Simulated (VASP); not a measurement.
A run of VASP 6.6.1:

Contents of INCAR:

```
ALGO = Normal
EDIFF = 1E-6
ENCUT = 520
GGA = PE
GGA_COMPAT = False
ISIF = 2
ISMEAR = 0
IVDW = 12
LASPH = True
LCHARG = False
LREAL = Auto
LWAVE = False
NBANDS = 236
NELM = 120
NELMDL = -8
PREC = Accurate
SIGMA = 0.03
```

KPOINTS

```
k-points
0
Gamma
  1 1 1
```

Contents of POSCAR:

```
Hf18H2O37
1.0
   10.7763070000      0.0000000000      0.0000000000
    5.3881540000      9.3325560000      0.0000000000
    0.0000000000      0.0000000000     19.8994090000
Hf O H
18 37 2
Direct
    0.8888890036      0.2222219722      0.1624789962
    0.2222220276      0.2222219722      0.1624789962
    0.5555559796      0.2222219722      0.1624789962
    0.8888890224      0.5555559484      0.1624789962
    0.2222220464      0.5555559484      0.1624789962
    0.5555559984      0.5555559484      0.1624789962
    0.8888890594      0.8888889603      0.1624789962
    0.2222219906      0.8888889603      0.1624789962
    0.5555560354      0.8888889603      0.1624789962
   -0.0049411635      0.0029506386      0.3051000158
    0.3353477775      0.0027911968      0.3051147398
    0.6671686604     -0.0009929756      0.3038590744
   -0.0004717584      0.3342157283      0.3053061023
    0.3325738937      0.3276464668      0.3050076512
    0.6729126524      0.3279007380      0.3049329254
   -0.0002069627      0.6669494402      0.3052454975
    0.3213327080      0.6897217654      0.3104772609
    0.6662558568      0.6668082142      0.3051559973
    0.1091312288      0.4441536702      0.3440691128
    0.4804611279      0.3722119642      0.3629209290
    0.7797586864      0.4441393119      0.3442069561
    0.0951404870      0.7906169542      0.3423222268
    0.4472876131      0.7908191497      0.3430513941
    0.7790599025      0.7752672473      0.3450635142
    0.1091622128      0.1147315912      0.3443446486
    0.4442916641      0.1075144901      0.3440858470
    0.7815103738      0.1075444926      0.3440369008
    0.0000000000      0.0000000000      0.1993260202
    0.3333330240      0.0000000000      0.1993260202
    0.6666669760      0.0000000000      0.1993260202
    0.0000000370      0.3333330119      0.1993260202
    0.3333329682      0.3333330119      0.1993260202
    0.6666670130      0.3333330119      0.1993260202
   -0.0000000370      0.6666669881      0.1993260202
    0.3333329870      0.6666669881      0.1993260202
    0.6666670318      0.6666669881      0.1993260202
    0.8875991375      0.2235996227      0.2674064843
    0.2221175629      0.2234503602      0.2674499027
    0.5559001397      0.2214583015      0.2658777957
    0.8880356488      0.5568833447      0.2671373808
    0.2356388109      0.5513548486      0.2741605040
    0.5465934533      0.5516448013      0.2738694400
    0.8844947869      0.8893496058      0.2661983077
    0.2206442441      0.8925672667      0.2690529151
    0.5592752612      0.8891639118      0.2662697169
    0.7777779724      0.7777780278      0.1256320225
    0.1111109964      0.7777780278      0.1256320225
    0.4444440204      0.7777780278      0.1256320225
    0.7777780094      0.1111110397      0.1256320225
    0.1111109406      0.1111110397      0.1256320225
    0.4444439646      0.1111110397      0.1256320225
    0.7777779536      0.4444440516      0.1256320225
    0.1111109776      0.4444440516      0.1256320225
    0.4444440016      0.4444440516      0.1256320225
    0.3588869648      0.6179494664      0.4074769758
    0.3526348123      0.6746421881      0.4462240059
    0.4406941509      0.4548247018      0.3956867764
```

Potentials or basis: VASP PAW PBE potentials, release 64 (Hf_pv, O, H).

Run with:

```bash
$ cat potpaw_PBE.64/Hf_pv/POTCAR potpaw_PBE.64/O/POTCAR potpaw_PBE.64/H/POTCAR > POTCAR
$ mpirun -np 1 vasp_gam > vasp.out
```

Hardware: 1 thread of Intel(R) Xeon(R) 6975P-C (Granite Rapids), with other jobs on the host.

Q: Estimate the wall time of this run.

A: Wall time 16 min on 1 thread of Intel(R) Xeon(R) 6975P-C (Granite Rapids), on a shared host, peak memory 1.7 GiB. Counts: scf iterations 31, k points 1.
